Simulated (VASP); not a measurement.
# Si5S (P6/mmm) in VASP: notebook

The runs below take Si5S through single point, with PBE.

All numbers are computed with VASP 6.6.1; they aren't measurements. Logs are shortened: lines on timing, memory, paths and dates and some standing lists are left out, and cuts for length are marked.

### 1 The cell of the first run

The structure is hexagonal, space group P6/mmm (No. 191). Conventional cell: a = 4.600 Å, b = 4.600 Å, c = 4.969 Å, α = 90.00°, β = 90.00°, γ = 120.00°. Si (site symmetry -6m2) has 5 Si at 2.48 to 2.66 Å and 3 S at 2.66 Å within 3.3 Å. Within 3.3 Å of Si (site symmetry -6m2) lie 8 Si at 2.48 to 2.66 Å. Within 3.3 Å of Si (site symmetry 6/mmm) lie 2 S at 2.48 Å and 6 Si at 2.66 Å. Within 3.3 Å of S (site symmetry 6/mmm) lie 8 Si at 2.48 to 2.66 Å.

The cell was generated, and may not be a known phase.

### 2 Single point, PBE

INCAR reads:

```
SYSTEM = Si5S
PREC     = Accurate       ! precision mode
ENCUT    = 520            ! plane-wave cutoff, eV
EDIFF    = 1E-6           ! SCF threshold, eV
ISMEAR   = 0              ! smearing method
SIGMA    = 0.1            ! smearing width, eV
LREAL    = .FALSE.        ! projectors in reciprocal space
LASPH    = .TRUE.         ! aspherical terms in the spheres
NELM     = 60             ! most SCF steps
ALGO     = Normal         ! electronic algorithm
ISIF     = 2              ! what is computed and relaxed
LWAVE    = .FALSE.        ! write WAVECAR
LCHARG   = .FALSE.        ! write CHGCAR
GGA      = PE             ! functional
NBANDS   = 22             ! bands
```

KPOINTS reads:

```
Automatic mesh
0
G
  6 6 4
  0 0 0
```

POSCAR reads:

```
Si5S
1.0
    4.5996043706      0.0000000000      0.0000000000
   -2.2998021853      3.9833742323      0.0000000000
    0.0000000000      0.0000000000      4.9694301017
Si S
5 1
Direct
    0.3333333333      0.6666666667      0.5000000000
    0.6666666667      0.3333333333      0.5000000000
    0.3333333333      0.6666666667      0.0000000000
    0.6666666667      0.3333333333      0.0000000000
    0.0000000000      0.0000000000      0.0000000000
    0.0000000000      0.0000000000      0.5000000000
```

Potentials or basis: VASP PAW PBE potentials, release 64 (Si, S).

Launch:

```bash
$ cat potpaw_PBE.64/Si/POTCAR potpaw_PBE.64/S/POTCAR > POTCAR
$ mpirun -np 1 vasp_std > vasp.out
```

OUTCAR:

```text
SYSTEM = Si5S
   PREC = Accurate
   ENCUT = 520
   EDIFF = 1E-6
   ISMEAR = 0
   LREAL = .FALSE.
   LASPH = .TRUE.
   NELM = 60
   ISIF = 2
   GGA = PE

 ion  position               nearest neighbor table
   1  0.333  0.667  0.500-   3 2.48   3 2.48   6 2.66   2 2.66   2 2.66   6 2.66   6 2.66   2 2.66

   2  0.667  0.333  0.500-   4 2.48   4 2.48   6 2.66   1 2.66   1 2.66   6 2.66   6 2.66   1 2.66

   3  0.333  0.667  0.000-   1 2.48   1 2.48   5 2.66   4 2.66   4 2.66   5 2.66   5 2.66   4 2.66

   4  0.667  0.333  0.000-   2 2.48   2 2.48   5 2.66   3 2.66   3 2.66   5 2.66   5 2.66   3 2.66

   5  0.000  0.000  0.000-   6 2.48   6 2.48   3 2.66   4 2.66   4 2.66   3 2.66   4 2.66   3 2.66

   6  0.000  0.000  0.500-   5 2.48   5 2.48   1 2.66   2 2.66   2 2.66   1 2.66   2 2.66   1 2.66

  LATTYP: Found a hexagonal cell.
 ALAT       =     4.5996043706
 C/A-ratio  =     1.0804038133

  Lattice vectors:

 A1 = (   4.5996043706,   0.0000000000,   0.0000000000)
 A2 = (  -2.2998021853,   3.9833742323,   0.0000000000)
 A3 = (   0.0000000000,   0.0000000000,   4.9694301017)

Analysis of symmetry for initial positions (statically):
=====================================================================
 Subroutine PRICEL returns:
 Original cell was already a primitive cell.

 Routine SETGRP: Setting up the symmetry group for a
 hexagonal supercell.

 Subroutine GETGRP returns: Found 24 space group operations
 (whereof 24 operations were pure point group operations)
 out of a pool of 24 trial point group operations.

The static configuration has the point symmetry D_6h.

Analysis of symmetry for dynamics (positions and initial velocities):
=====================================================================
 Subroutine PRICEL returns:
 Original cell was already a primitive cell.

 Routine SETGRP: Setting up the symmetry group for a
 hexagonal supercell.

 Subroutine GETGRP returns: Found 24 space group operations
 (whereof 24 operations were pure point group operations)
 out of a pool of 24 trial point group operations.

The dynamic configuration has the point symmetry D_6h.

 Subroutine INISYM returns: Found 24 space group operations
 (whereof 24 operations are pure point group operations),
 and found     1 'primitive' translations

----------------------------------------------------------------------------------------

                                     Primitive cell

  volume of cell :      91.0496

  direct lattice vectors                    reciprocal lattice vectors
     4.599604371  0.000000000  0.000000000     0.217410003  0.125521724  0.000000000
    -2.299802185  3.983374232  0.000000000     0.000000000  0.251043448  0.000000000
     0.000000000  0.000000000  4.969430102     0.000000000  0.000000000  0.201230318

  length of vectors
     4.599604371  4.599604371  4.969430102     0.251043448  0.251043448  0.201230318

  position of ions in fractional coordinates (direct lattice)
     0.333333333  0.666666667  0.500000000
     0.666666667  0.333333333  0.500000000
     0.333333333  0.666666667  0.000000000
     0.666666667  0.333333333  0.000000000
     0.000000000  0.000000000  0.000000000
     0.000000000  0.000000000  0.500000000

  ion indices of the primitive-cell ions
   primitive index   ion index
                 1           1
                 2           2
                 3           3
                 4           4
                 5           5
                 6           6

----------------------------------------------------------------------------------------

 KPOINTS: Automatic mesh

Automatic generation of k-mesh.
 Grid dimensions read from file:
 generate k-points for:    6    6    4

 Generating k-lattice:

  Cartesian coordinates                     Fractional coordinates (reciprocal lattice)
     0.036235000  0.020920287  0.000000000     0.166666667  0.000000000  0.000000000
     0.000000000  0.041840575  0.000000000     0.000000000  0.166666667  0.000000000
     0.000000000  0.000000000  0.050307580     0.000000000  0.000000000  0.250000000

  Length of vectors
     0.041840575  0.041840575  0.050307580

  Shift w.r.t. Gamma in fractional coordinates (k-lattice)
     0.000000000  0.000000000  0.000000000

 Subroutine IBZKPT returns following result:
 ===========================================

 Found     21 irreducible k-points:

 Following reciprocal coordinates:
            Coordinates               Weight
  0.000000  0.000000  0.000000      1.000000
  0.166667 -0.000000  0.000000      6.000000
  0.333333  0.000000  0.000000      6.000000
  0.500000  0.000000  0.000000      3.000000
  0.166667  0.166667  0.000000      6.000000
  0.333333  0.166667  0.000000     12.000000
[... 13 lines left out ...]
  0.333333  0.166667  0.500000     12.000000
  0.333333  0.333333  0.500000      2.000000
   k-points           NKPTS =     21   k-points in BZ     NKDIM =     21   number of bands    NBANDS=     22
   number of dos      NEDOS =    301   number of ions     NIONS =      6
   total plane-waves  NPLWV =  51840
   dimension x,y,z NGX =    36 NGY =   36 NGZ =   40
   dimension x,y,z NGXF=    72 NGYF=   72 NGZF=   80
   ions per type =               5   1
   NGX,Y,Z   is equivalent  to a cutoff of  13.01, 13.01, 13.38 a.u.
   NGXF,Y,Z  is equivalent  to a cutoff of  26.02, 26.02, 26.76 a.u.
 SYSTEM =  Si5S
   PREC   = accura    normal or accurate (medium, high low for compatibility)
   ISTART =      0    job   : 0-new  1-cont  2-samecut
   ICHARG =      2    charge: 1-file 2-atom 10-const
   ISPIN  =      1    spin polarized calculation?
   LNONCOLLINEAR =      F non collinear calculations
   LSORBIT =      F    spin-orbit coupling
   LASPH  =      T    aspherical Exc in radial PAW
   ENCUT  =  520.0 eV  38.22 Ry    6.18 a.u.   8.55  8.55  9.24*2*pi/ulx,y,z
   NELM   =     60;   NELMIN=  2; NELMDL= -5     # of ELM steps
   EDIFF  = 0.1E-05   stopping-criterion for ELM
   LREAL  =      F    real-space projection
   EDIFFG = 0.1E-04   stopping-criterion for IOM
   NSW    =      0    number of steps for IOM
   IBRION =     -1    ionic relax: 0-MD 1-quasi-New 2-CG
   NFREE  =      0    steps in history (QN), initial steepest desc. (CG)
   ISIF   =      2    stress and relaxation
   ISYM   =      2    0-nonsym 1-usesym 2-fastsym
   POTIM  = 0.5000    time-step for ionic-motion
   TEBEG  =    0.0;   TEEND  =   0.0 temperature during run
   PSTRESS=    0.0 pullay stress
   NELECT =      26.0000    total number of electrons
   NUPDOWN=      -1.0000    fix difference up-down
   EMIN   =  10.00;   EMAX   =-10.00  energy-range for DOS
   EFERMI =   0.00;   METHOD = LEGACY
   ISMEAR =     0;   SIGMA  =   0.10  broadening in eV -4-tet -1-fermi 0-gaus
   EFERMI_NEDOS =   21; number of points for ismear=-14 and -15
   IALGO  =     38    algorithm
   IMIX   =      4    mixing-type and parameters
     AMIX     =   0.40;   BMIX     =  1.00
     AMIX_MAG =   1.60;   BMIX_MAG =  1.00
  volume/ion in A,a.u.               =      15.17       102.41
  Fermi-wavevector in a.u.,A,eV,Ry     =   1.078052  2.037224 15.812651  1.162197
  Thomas-Fermi vector in A             =   2.213981
   LORBIT       =      0    0 simple, 1 ext, 2 COOP (PROOUT), +10 PAW based schemes
   GGA     = PE    functional components
   LHFCALC =     F    Hartree Fock is set to
   AEXX    =    0.0000 exact exchange contribution
   IVDW    =     0    specifies the selected vdW correction
   LEPSILON=     F    determine dielectric tensor
   LRPA    =     F    only Hartree local field effects (RPA)
 non-spin polarized calculation
 Gauss-broadening in eV      SIGMA  =   0.10
  energy-cutoff  :      520.00
  volume of cell :       91.05
 maximum number of plane-waves:      2509
 NGX is ok and might be reduce to    36

 number of electron      26.0000002 magnetization

 Free energy of the ion-electron system (eV)
  ---------------------------------------------------
  ext. energy  EPLUGINS =         0.00000000
  ---------------------------------------------------
  free energy    TOTEN  =       -29.25649488 eV

  energy without entropy =      -29.24437570  energy(sigma->0) =      -29.25043529

 E-fermi :   9.2776     XC(G=0): -10.9801

 val. band max:        9.2220456644   @ k =   0.1667   0.1667   0.0000
 cond. band min:       9.2845747334   @ k =   0.3333   0.1667   0.2500
 fundamental gap:      0.0625290690
 Fermi energy:         9.2776426312

 k-point     1 :       0.0000    0.0000    0.0000
  band No.  band energies     occupation
      1      -6.2981      2.00000
      2      -1.8856      2.00000
      3       1.6013      2.00000
      4       1.6240      2.00000
      5       3.4575      2.00000
      6       3.5066      2.00000
[... 14 lines left out ...]
     21      13.1857      0.00000
     22      15.6897      0.00000

 k-point     2 :       0.1667   -0.0000    0.0000
  band No.  band energies     occupation
      1      -6.1283      2.00000
      2      -1.8741      2.00000
      3       0.8893      2.00000
      4       1.8294      2.00000
      5       2.1399      2.00000
      6       2.8777      2.00000
[... 14 lines left out ...]
     21      14.9042      0.00000
     22      15.3170      0.00000

 k-point     3 :       0.3333    0.0000    0.0000
  band No.  band energies     occupation
      1      -5.7051      2.00000
      2      -2.1123      2.00000
      3       0.0455      2.00000
      4       1.5189      2.00000
      5       2.2464      2.00000
      6       2.4013      2.00000
[... 14 lines left out ...]
     21      14.7582      0.00000
     22      16.1524      0.00000
[... 401 lines left out ...]
 k-point    20 :       0.3333    0.1667    0.5000
  band No.  band energies     occupation
      1      -5.1545      2.00000
      2      -1.5922      2.00000
      3      -0.8660      2.00000
      4      -0.1127      2.00000
      5       0.7887      2.00000
      6       1.3317      2.00000
[... 14 lines left out ...]
     21      13.4965      0.00000
     22      14.6129      0.00000

 k-point    21 :       0.3333    0.3333    0.5000
  band No.  band energies     occupation
      1      -5.0495      2.00000
      2      -0.6097      2.00000
      3      -0.4067      2.00000
      4      -0.4067      2.00000
      5      -0.2248      2.00000
      6      -0.2248      2.00000
[... 14 lines left out ...]
     21      15.8921      0.00000
     22      15.9583      0.00000

------------------------ aborting loop because EDIFF is reached ----------------------------------------

  FORCE on cell =-STRESS in cart. coord.  units (eV):
  Direction    XX          YY          ZZ          XY          YZ          ZX
  --------------------------------------------------------------------------------------
  -------------------------------------------------------------------------------------
  Total        0.1288359      0.1288359     -0.1062762     -0.0000000     -0.0000000      0.0000000
  in kB        2.2670928      2.2670928     -1.8701147     -0.0000000     -0.0000000      0.0000000
  external PRESSURE =       0.8880236 kB  Pullay stress =       0.0000000 kB

 VOLUME and BASIS-vectors are now :
 -----------------------------------------------------------------------------
  energy-cutoff  :      520.00
  volume of cell :       91.05
      direct lattice vectors                 reciprocal lattice vectors
     4.599604371  0.000000000  0.000000000     0.217410003  0.125521724  0.000000000
    -2.299802185  3.983374232  0.000000000     0.000000000  0.251043448  0.000000000
     0.000000000  0.000000000  4.969430102     0.000000000  0.000000000  0.201230318

 POSITION                                       TOTAL-FORCE (eV/Angst)
 -----------------------------------------------------------------------------------
     -0.00000      2.65558      2.48472         0.000000      0.000000      0.000000
      2.29980      1.32779      2.48472        -0.000000      0.000000     -0.000000
     -0.00000      2.65558      0.00000         0.000000      0.000000     -0.000000
      2.29980      1.32779      0.00000        -0.000000     -0.000000      0.000000
      0.00000      0.00000      0.00000        -0.000000     -0.000000      0.000000
      0.00000      0.00000      2.48472        -0.000000     -0.000000      0.000000
 -----------------------------------------------------------------------------------
    total drift:                               -0.000000     -0.000000     -0.000000

  FREE ENERGIE OF THE ION-ELECTRON SYSTEM (eV)
  ---------------------------------------------------
  free  energy   TOTEN  =       -29.2564948757 eV

  energy  without entropy=      -29.2443756952  energy(sigma->0) =      -29.25043529
```

Wall time 14 s (1 thread of Intel Xeon 6975P-C (Granite Rapids), shared host); peak memory 0.22 GiB.

What came out:

```
Free energy            : -29.2565 eV
Pressure               : 0.1 GPa
Band gap on the k mesh : zero (bands 13 and 14 overlap by 4.27 eV)
```

(Continued in part 2 of 2.)

The gap in the log of VASP goes by the Fermi energy; the results here count the filled bands.